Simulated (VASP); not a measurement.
Wanted: the native input for a VASP 6.6.1 run.

```
Task                   : single point
Functional             : PBEsol
Potentials or basis    : VASP PAW PBE potentials, release 64 (Ac, Te)
Cutoff                 : 520 eV
k mesh                 : 8 × 8 × 8
Occupations            : gaussian, width 0.05 eV
Spin                   : no spin polarisation
Dipole correction      : no
Further INCAR settings : ALGO = Normal; EDIFF = 1e-06; NBANDS = 16
```

The structure of AcTe lies in POSCAR:

```
AcTe
1.0
    2.3334772848      1.3472337385      3.8089780536
   -2.3334772848      1.3472337385      3.8089780536
    0.0000000000     -2.6944674770      3.8089780536
Ac Te
1 1
Direct
    0.5000000000      0.5000000000      0.5000000000
    0.0000000000      0.0000000000      0.0000000000
```

One way to write it, as run:

INCAR

```
SYSTEM = AcTe
PREC = Accurate
ENCUT = 520
EDIFF = 1E-6
ISMEAR = 0
SIGMA = 0.05
LREAL = .False.
LASPH = .True.
NELM = 100
ALGO = Normal
ISIF = 2
LWAVE = .False.
LCHARG = .False.
GGA = PS
NBANDS = 16
```

KPOINTS

```
Automatic mesh
0
Gamma
  8 8 8
  0 0 0
```

Potentials or basis: VASP PAW PBE potentials, release 64 (Ac, Te).

The run is started by

```bash
$ cat potpaw_PBE.64/Ac/POTCAR potpaw_PBE.64/Te/POTCAR > POTCAR
$ mpirun -np 1 vasp_std > vasp.out
```

It gave:

```json
{
 "Pressure": "0.1 GPa",
 "Band gap on the k mesh": "zero (an odd number of electrons rules out a gap without spin polarisation)"
}
```

Caveat: the PAW data sets were made with another functional, which shifts forces and pressure a little; spin-orbit coupling is left out, which moves the levels of the heavy elements; an odd number of electrons without spin polarisation forces a metal; a magnetic or distorted state may lie lower.

Run time: 74 s on 1 thread of Intel(R) Xeon(R) Platinum 8488C (Sapphire Rapids), on a shared host, peak memory 0.27 GiB.
